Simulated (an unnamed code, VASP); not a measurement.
Two plane-wave programs on B

```
B
1.0
     2.93979    0.00000    0.00000
    -1.46989    2.54593    0.00000
     0.00000    0.00000    2.89531
B
3
Cartesian
  0.0000 0.0000 0.0000
  0.0000 1.6973 1.4477
  1.4699 0.8486 1.4477
```

Alike in both runs: task single point; functional LDA; k mesh 14 × 14 × 13; occupations fermi-dirac, width 0.1 eV; no spin polarisation.

|  | VASP | unnamed code |
| --- | --- | --- |
| version | VASP 6.6.1 | unnamed code |
| potentials or method | VASP PAW LDA potentials, release 64 (B), cutoff 520 eV | plane waves (420 eV) with PAW, scalar-relativistic |
| valence electrons in the cell | 9 | 9 |

```tsv
	VASP	unnamed code	unnamed code less VASP
pressure (GPa)	-22.4	-22.5	-0.17
traceless stress, the component that is largest in VASP (GPa)	8.04	8.12	+0.086
```

LDA's correlation is that of Perdew and Zunger in VASP and of Perdew and Wang (1992) in the unnamed code.
